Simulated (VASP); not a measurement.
## AlGa3Sb2: single point with PBE

The system is AlGa3Sb2.

```
Al Ga Sb
1.0
     4.40396    0.00000    0.00000
     0.00000    4.40396    0.00000
     0.00000    0.00000    7.67719
Al Ga Sb
1 3 2
Direct
  0.00000 0.00000 0.50000
  0.00000 0.50000 0.28430
  0.50000 0.00000 0.71570
  0.50000 0.50000 0.50000
  0.50000 0.50000 0.00000
  0.00000 0.00000 0.00000
```

The cell was generated, and may not be a known phase.

```
Program                : VASP 6.6.1
Task                   : single point
Functional             : PBE
Potentials or basis    : VASP PAW PBE potentials, release 64 (Al, Ga_d, Sb)
Cutoff                 : 500 eV
k mesh                 : 4 × 4 × 2
Occupations            : gaussian, width 0.2 eV
Spin                   : no spin polarisation
Dipole correction      : no
Further INCAR settings : ALGO = Normal; EDIFF = 1e-06; NBANDS = 35
```

- Pressure: 0.1 GPa
- Band gap on the k mesh: zero (bands 26 and 27 overlap by 1.62 eV)

Forces in eV/Å, atoms in the order of the input:
```
Al   0.000  0.000  0.000
Ga   0.000  0.000 -0.003
Ga   0.000  0.000  0.003
Ga   0.000  0.000  0.000
Sb   0.000  0.000  0.000
Sb   0.000  0.000  0.000
```

Stress tensor (GPa, compression positive):
```
 0.20  0.00  0.00
 0.00  0.20  0.00
 0.00  0.00 -0.22
```

Levels at points of the mesh, in eV from the Fermi level:
```
           k point  band 22  band 23  band 24  band 25  band 26  band 27  band 28  band 29  band 30  band 31
(0.00, 0.00, 0.00)    -1.71    -1.66    -1.02    -1.02    -0.75     0.27     0.78     1.09     1.09     2.67
(0.50, 0.00, 0.00)    -1.36    -1.35    -0.87    -0.80     0.09     0.41     0.66     0.86     1.84     1.84
(0.50, 0.50, 0.00)    -4.51    -4.48    -3.11    -3.07    -0.96    -0.96     2.25     2.27     4.68     4.80
(0.00, 0.00, 0.50)    -3.28    -1.78    -1.56    -1.56     0.66     1.48     1.52     2.51     2.51     2.62
(0.50, 0.00, 0.50)    -2.34    -2.29    -1.28    -1.26    -0.38    -0.37     0.36     0.58     1.45     1.88
(0.50, 0.50, 0.50)    -4.75    -4.75    -1.24    -0.91    -0.72    -0.69    -0.05    -0.05     2.43     2.43
```

Wall time 58 s on 1 thread of Intel(R) Xeon(R) Processor (Emerald Rapids) (shared host), peak memory 0.25 GiB.

Caveat: the k points lie up to 0.41 Å⁻¹ apart, too coarse for converged energies and pressures of a metal; spin-orbit coupling is left out, which moves the levels of the heavy elements.
